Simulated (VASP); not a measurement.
# GeN (C222_1) in VASP: relaxation of cell and atoms with PBE

Aim: the relaxation of cell and atoms of GeN with PBE.

Everything below comes from runs of VASP 6.6.1. Logs are shortened: lines on timing, memory, paths and dates and some standing lists are left out, and cuts for length are marked.

## Step 1: The cell of the first run

It takes space group C222_1 (No. 20, orthorhombic). The conventional cell has a = 4.069 Å, b = 6.990 Å, c = 5.454 Å, α = 90.00°, β = 90.00°, γ = 90.00°. Ge (site symmetry 2) has 2 N at 1.73 Å and 2 Ge at 1.74 Å within 2.3 Å. Ge (site symmetry 2) has 2 Ge at 1.74 Å and 2 N at 1.84 Å within 2.3 Å. Within 2.3 Å of N (site symmetry 1) lie 1 N at 1.72 Å and 2 Ge at 1.73 to 1.84 Å.

The cell was generated, and may not be a known phase.

## Step 2: Relaxation of cell and atoms, PBE

File INCAR:

```
SYSTEM = GeN
ALGO = Normal ; EDIFF = 1E-6
EDIFFG = -0.04 ; ENCUT = 600
GGA = PE ; IBRION = 2
ISIF = 3 ; ISMEAR = 0
LASPH = .TRUE. ; LCHARG = .FALSE.
LREAL = .FALSE. ; LWAVE = .FALSE.
NELM = 80 ; NSW = 90
PREC = Accurate ; SIGMA = 0.1
```

File KPOINTS:

```
k-points
0
G
  6 6 4
  0 0 0
```

File POSCAR:

```
GeN
1.0
    2.0345613700     -3.4951696700      0.0000000000
    2.0345613700      3.4951696700      0.0000000000
    0.0000000000      0.0000000000      5.4544846200
Ge N
4 4
Direct
    0.6259108200      0.3740891800      0.7500000000
    0.3740891800      0.6259108200      0.2500000000
    0.3448644700      0.3448644700      0.5000000000
    0.6551355300      0.6551355300      0.0000000000
    0.4415112000      0.9056546700      0.8403431400
    0.5584888000      0.0943453300      0.3403431400
    0.9056546700      0.4415112000      0.1596568600
    0.0943453300      0.5584888000      0.6596568600
```

Potentials or basis: VASP PAW PBE potentials, release 64 (Ge_d, N).

The run is started by

```sh
$ cat potpaw_PBE.64/Ge_d/POTCAR potpaw_PBE.64/N/POTCAR > POTCAR
$ mpirun -np 1 vasp_std > vasp.out
```

OUTCAR:

```text
SYSTEM = GeN
   EDIFF = 1E-6
   EDIFFG = -0.04
   ENCUT = 600
   GGA = PE
   IBRION = 2
   ISIF = 3
   ISMEAR = 0
   LASPH = .TRUE.
   LREAL = .FALSE.
   NELM = 80
   NSW = 90
   PREC = Accurate

 ion  position               nearest neighbor table
   1  0.626  0.374  0.750-   5 1.73   8 1.73   3 1.74   4 1.74
   2  0.374  0.626  0.250-   6 1.73   7 1.73   3 1.74   4 1.74
   3  0.345  0.345  0.500-   1 1.74   2 1.74   6 1.84   8 1.84
   4  0.655  0.655  0.000-   1 1.74   2 1.74   5 1.84   7 1.84
   5  0.442  0.906  0.840-   8 1.72   1 1.73   4 1.84
   6  0.558  0.094  0.340-   7 1.72   2 1.73   3 1.84
   7  0.906  0.442  0.160-   6 1.72   2 1.73   4 1.84
   8  0.094  0.558  0.660-   5 1.72   1 1.73   3 1.84

  LATTYP: Found a base centered orthorhombic cell.
 ALAT       =     4.0691227400
 B/A-ratio  =     1.7178983743
 C/A-ratio  =     1.3404571375

  Lattice vectors:

 A1 = (   2.0345613700,  -3.4951696700,   0.0000000000)
 A2 = (   2.0345613700,   3.4951696700,   0.0000000000)
 A3 = (   0.0000000000,   0.0000000000,   5.4544846200)

Analysis of symmetry for initial positions (statically):
=====================================================================
 Subroutine PRICEL returns:
 Original cell was already a primitive cell.

 Routine SETGRP: Setting up the symmetry group for a
 base centered orthorhombic supercell.

 Subroutine GETGRP returns: Found  4 space group operations
 (whereof  2 operations were pure point group operations)
 out of a pool of  8 trial point group operations.

The static configuration has the point symmetry C_2 .
 The point group associated with its full space group is D_2 .

Analysis of symmetry for dynamics (positions and initial velocities):
=====================================================================
 Subroutine PRICEL returns:
 Original cell was already a primitive cell.

 Routine SETGRP: Setting up the symmetry group for a
 base centered orthorhombic supercell.

 Subroutine GETGRP returns: Found  4 space group operations
 (whereof  2 operations were pure point group operations)
 out of a pool of  8 trial point group operations.

The dynamic configuration has the point symmetry C_2 .
 The point group associated with its full space group is D_2 .

 Subroutine INISYM returns: Found  4 space group operations
 (whereof  2 operations are pure point group operations),
 and found     1 'primitive' translations

----------------------------------------------------------------------------------------

                                     Primitive cell

  volume of cell :      77.5752

  direct lattice vectors                    reciprocal lattice vectors
     2.034561370 -3.495169670  0.000000000     0.245753216 -0.143054572  0.000000000
     2.034561370  3.495169670  0.000000000     0.245753216  0.143054572  0.000000000
     0.000000000  0.000000000  5.454484620     0.000000000  0.000000000  0.183335378

  length of vectors
     4.044212036  4.044212036  5.454484620     0.284357616  0.284357616  0.183335378

  position of ions in fractional coordinates (direct lattice)
     0.625910820  0.374089180  0.750000000
     0.374089180  0.625910820  0.250000000
     0.344864470  0.344864470  0.500000000
     0.655135530  0.655135530  0.000000000
     0.441511200  0.905654670  0.840343140
     0.558488800  0.094345330  0.340343140
     0.905654670  0.441511200  0.159656860
     0.094345330  0.558488800  0.659656860

  ion indices of the primitive-cell ions
   primitive index   ion index
                 1           1
                 2           2
                 3           3
                 4           4
                 5           5
                 6           6
                 7           7
                 8           8

----------------------------------------------------------------------------------------

 KPOINTS: k-points

Automatic generation of k-mesh.
 Grid dimensions read from file:
 generate k-points for:    6    6    4

 Generating k-lattice:

  Cartesian coordinates                     Fractional coordinates (reciprocal lattice)
     0.040958869 -0.023842429  0.000000000     0.166666667  0.000000000  0.000000000
     0.040958869  0.023842429  0.000000000     0.000000000  0.166666667  0.000000000
     0.000000000  0.000000000  0.045833845     0.000000000  0.000000000  0.250000000

  Length of vectors
     0.047392936  0.047392936  0.045833845

  Shift w.r.t. Gamma in fractional coordinates (k-lattice)
     0.000000000  0.000000000  0.000000000

 Subroutine IBZKPT returns following result:
 ===========================================

 Found     39 irreducible k-points:

 Following reciprocal coordinates:
            Coordinates               Weight
  0.000000  0.000000  0.000000      1.000000
  0.166667 -0.000000  0.000000      4.000000
  0.333333  0.000000  0.000000      4.000000
  0.500000  0.000000  0.000000      2.000000
  0.166667  0.166667  0.000000      2.000000
  0.333333  0.166667  0.000000      4.000000
[... 16 lines left out ...]
  0.333333  0.333333  0.250000      4.000000
  0.500000  0.333333  0.250000      8.000000
 [... further k-points ...]
   k-points           NKPTS =     39   k-points in BZ     NKDIM =     39   number of bands    NBANDS=     45
   number of dos      NEDOS =    301   number of ions     NIONS =      8
   total plane-waves  NPLWV =  49152
   dimension x,y,z NGX =    32 NGY =   32 NGZ =   48
   dimension x,y,z NGXF=    64 NGYF=   64 NGZF=   96
   ions per type =               4   4
   NGX,Y,Z   is equivalent  to a cutoff of  13.15, 13.15, 14.63 a.u.
   NGXF,Y,Z  is equivalent  to a cutoff of  26.31, 26.31, 29.26 a.u.
 SYSTEM =  GeN
   PREC   = accura    normal or accurate (medium, high low for compatibility)
   ISTART =      0    job   : 0-new  1-cont  2-samecut
   ICHARG =      2    charge: 1-file 2-atom 10-const
   ISPIN  =      1    spin polarized calculation?
   LNONCOLLINEAR =      F non collinear calculations
   LSORBIT =      F    spin-orbit coupling
   LASPH  =      T    aspherical Exc in radial PAW
   ENCUT  =  600.0 eV  44.10 Ry    6.64 a.u.   8.08  8.08 10.89*2*pi/ulx,y,z
   NELM   =     80;   NELMIN=  2; NELMDL= -5     # of ELM steps
   EDIFF  = 0.1E-05   stopping-criterion for ELM
   LREAL  =      F    real-space projection
   EDIFFG = -.4E-01   stopping-criterion for IOM
   NSW    =     90    number of steps for IOM
   IBRION =      2    ionic relax: 0-MD 1-quasi-New 2-CG
   NFREE  =      1    steps in history (QN), initial steepest desc. (CG)
   ISIF   =      3    stress and relaxation
   ISYM   =      2    0-nonsym 1-usesym 2-fastsym
   POTIM  = 0.5000    time-step for ionic-motion
   TEBEG  =    0.0;   TEEND  =   0.0 temperature during run
   PSTRESS=    0.0 pullay stress
   NELECT =      76.0000    total number of electrons
   NUPDOWN=      -1.0000    fix difference up-down
   EMIN   =  10.00;   EMAX   =-10.00  energy-range for DOS
   EFERMI =   0.00;   METHOD = LEGACY
   ISMEAR =     0;   SIGMA  =   0.10  broadening in eV -4-tet -1-fermi 0-gaus
   EFERMI_NEDOS =   21; number of points for ismear=-14 and -15
   IALGO  =     38    algorithm
   IMIX   =      4    mixing-type and parameters
     AMIX     =   0.40;   BMIX     =  1.00
     AMIX_MAG =   1.60;   BMIX_MAG =  1.00
  volume/ion in A,a.u.               =       9.70        65.44
  Fermi-wavevector in a.u.,A,eV,Ry     =   1.625942  3.072585 35.969560  2.643688
  Thomas-Fermi vector in A             =   2.718983
   LORBIT       =      0    0 simple, 1 ext, 2 COOP (PROOUT), +10 PAW based schemes
   GGA     = PE    functional components
   LHFCALC =     F    Hartree Fock is set to
   AEXX    =    0.0000 exact exchange contribution
   IVDW    =     0    specifies the selected vdW correction
   LEPSILON=     F    determine dielectric tensor
   LRPA    =     F    only Hartree local field effects (RPA)
 conjugate gradient relaxation of ions
 non-spin polarized calculation
 Gauss-broadening in eV      SIGMA  =   0.10
  energy-cutoff  :      600.00
  volume of cell :       77.58
 maximum number of plane-waves:      2608
   NGX = 17   NGY = 17   NGZ = 21

--------------------------------------- Ionic step        1  -------------------------------------------

 number of electron      76.0000033 magnetization

 Free energy of the ion-electron system (eV)
  ---------------------------------------------------
  ext. energy  EPLUGINS =         0.00000000
  ---------------------------------------------------
  free energy    TOTEN  =       -15.22811216 eV

  energy without entropy =      -15.21219651  energy(sigma->0) =      -15.22015433

------------------------ aborting loop because EDIFF is reached ----------------------------------------

  FORCE on cell =-STRESS in cart. coord.  units (eV):
  Direction    XX          YY          ZZ          XY          YZ          ZX
  --------------------------------------------------------------------------------------
  -------------------------------------------------------------------------------------
  Total       38.7267736     85.5922902    140.0529508      0.0000000      0.0000000      0.0000000
  in kB      799.8326423   1767.7565494   2892.5446481      0.0000000      0.0000000      0.0000000
  external PRESSURE =    1820.0446133 kB  Pullay stress =       0.0000000 kB
[... 2430 lines left out ...]
     44       7.7804      0.00000
     45       8.3545      0.00000

 [... further k-points ...]

[... ionic steps 4 to 72 ...]

--------------------------------------- Ionic step       73  -------------------------------------------

 number of electron      76.0000001 magnetization

------------------------ aborting loop because EDIFF is reached ----------------------------------------

  FORCE on cell =-STRESS in cart. coord.  units (eV):
  Direction    XX          YY          ZZ          XY          YZ          ZX
  --------------------------------------------------------------------------------------
  -------------------------------------------------------------------------------------
  Total       -0.3129227     -0.0465441      0.0759196      0.0000000      0.0000000      0.0000000
  in kB       -4.4659317     -0.6642624      1.0834993      0.0000000      0.0000000      0.0000000
  external PRESSURE =      -1.3488983 kB  Pullay stress =       0.0000000 kB
[... 69 lines left out ...]
  energy  without entropy=      -46.3005685803  energy(sigma->0) =      -46.30629463

--------------------------------------- Ionic step       75  -------------------------------------------

 number of electron      76.0000018 magnetization

 Free energy of the ion-electron system (eV)
  ---------------------------------------------------
  ext. energy  EPLUGINS =         0.00000000
  ---------------------------------------------------
  free energy    TOTEN  =       -46.31250778 eV

  energy without entropy =      -46.30049074  energy(sigma->0) =      -46.30649926

 E-fermi :   5.7571     XC(G=0): -10.9509

 val. band max:        5.7274143760   @ k =  -0.3333   0.1667   0.0000
 cond. band min:       5.7668471992   @ k =   0.0000   0.0000   0.0000
 fundamental gap:      0.0394328232
 Fermi energy:         5.7570539071

 k-point     1 :       0.0000    0.0000    0.0000
  band No.  band energies     occupation
      1     -19.0721      2.00000
      2     -19.0675      2.00000
      3     -19.0489      2.00000
      4     -19.0460      2.00000
      5     -19.0391      2.00000
      6     -19.0305      2.00000
[... 1178 lines left out ...]
  FREE ENERGIE OF THE ION-ELECTRON SYSTEM (eV)
  ---------------------------------------------------
  free  energy   TOTEN  =       -46.3125077766 eV

  energy  without entropy=      -46.3004907389  energy(sigma->0) =      -46.30649926

 reached required accuracy - stopping structural energy minimisation
```

Run time: 58 min. Hardware: 1 thread of Intel Xeon 6975P-C (Granite Rapids), shared host; peak memory 0.3 GiB.

Results:

```
Free energy                           : -46.3125 eV
Relaxed volume                        : 14.05 Å³/atom
Relaxed cell                          : a = 4.887 Å, b = 4.887 Å, c = 6.533 Å, α = 90.00°, β = 90.00°, γ = 133.93°
Space group after relaxing (to 0.1 Å) : C222_1 (No. 20)
Energy gained by relaxing             : 3885.5 meV/atom
Ionic steps                           : 75
Pressure after relaxing               : -0.1 GPa
Largest force after relaxing          : 0.030 eV/Å
Band gap on the k mesh                : zero (bands 38 and 39 overlap by 0.81 eV)
```

Forces in eV/Å, atoms in the order of the input:
```
Ge   0.000  0.022  0.000
Ge   0.000 -0.022  0.000
Ge  -0.019  0.000  0.000
Ge   0.019  0.000  0.000
N   -0.002  0.020 -0.022
N    0.002 -0.020 -0.022
N   -0.002 -0.020  0.022
N    0.002  0.020  0.022
```

The path:
```
step  energy change (eV)  largest force (eV/Å)  pressure (GPa)  volume (Å³)
   1              0.0000               22.3406          182.00        77.58
   3            -24.2991                4.0802           -4.93       142.03
   5            -25.0791                6.6416           11.85       116.68
   7            -27.7915                3.1942          -13.58       139.79
   9            -28.6024                6.5338           12.76       121.04
  11            -29.3231                0.7158           -1.01       125.87
  13            -29.4209                0.6049           -0.25       124.89
  15            -29.6101                0.6390            0.25       121.65
  17            -29.7916                0.7139            2.83       120.17
  19            -29.8428                2.3111            5.78       118.68
  21            -29.9265                2.1447            5.33       118.68
  23            -30.1953                1.0564            3.13       118.44
  25            -30.2020                1.2052            3.17       118.30
  27            -30.2109                0.9625            2.71       118.18
  29            -30.2589                0.5451            1.49       118.57
  31            -30.3400                1.1913           -1.95       120.23
  33            -30.5117                0.7991           -1.97       120.70
  35            -30.6216                1.8603           -0.67       121.64
  37            -30.7472                0.5088           -2.02       120.88
  39            -30.8025                0.5066           -2.33       118.89
  41            -30.8237                1.4705            3.79       110.94
  43            -30.8901                0.4914            0.73       113.15
  45            -30.9184                0.3651            0.74       111.59
  47            -30.9544                0.9769            1.33       110.80
  49            -30.9776                0.2073            0.16       111.26
  51            -30.9824                0.1949           -0.32       111.30
  53            -31.0029                0.2154            0.46       110.82
  55            -31.0060                0.2711            0.97       110.53
  57            -31.0173                0.5163           -0.27       111.19
  59            -31.0353                0.4647           -0.33       111.61
  61            -31.0506                0.3928           -1.14       113.50
  63            -31.0652                0.2077            0.01       112.50
  65            -31.0701                0.2540            0.24       112.30
  67            -31.0773                0.1880            0.24       111.50
  69            -31.0816                0.0627            0.30       111.80
  71            -31.0830                0.0921            0.15       112.13
  73            -31.0834                0.0493           -0.13       112.26
  75            -31.0844                0.0297           -0.12       112.38
```

Final structure:
```
Ge N
1.0
     1.91242   -4.49740    0.00000
     1.91242    4.49740    0.00000
     0.00000    0.00000    6.53319
Ge N
4 4
Direct
  0.65786 0.34214 0.75000
  0.34214 0.65786 0.25000
  0.11921 0.11921 0.50000
  0.88079 0.88079 0.00000
  0.48350 0.83302 0.77367
  0.51650 0.16698 0.27367
  0.83302 0.48350 0.22633
  0.16698 0.51650 0.72633
```

Levels at points of the mesh, in eV from the Fermi level:
| k point | band 36 | band 37 | band 38 | band 39 | band 40 | band 41 |
| --- | --- | --- | --- | --- | --- | --- |
| (0.00, 0.00, 0.00) | -1.42 | -0.96 | 0.01 | 0.17 | 1.90 | 2.14 |
| (0.50, 0.00, 0.00) | -1.72 | -1.56 | -0.96 | 0.19 | 0.30 | 2.48 |
| (0.50, 0.50, 0.00) | -0.56 | -0.24 | -0.12 | 0.43 | 0.82 | 2.51 |
| (0.00, 0.00, 0.50) | -1.64 | -0.18 | -0.18 | 0.87 | 0.87 | 3.41 |
| (0.50, 0.00, 0.50) | -2.08 | -0.95 | -0.95 | 0.35 | 0.35 | 1.01 |
| (0.50, 0.50, 0.50) | -0.89 | -0.31 | -0.31 | 1.36 | 1.36 | 2.27 |

Caveat: the volume moved by over 15 % at a fixed basis, so the end points are rough.

The gap in the log of VASP goes by the Fermi energy; the results here count the filled bands.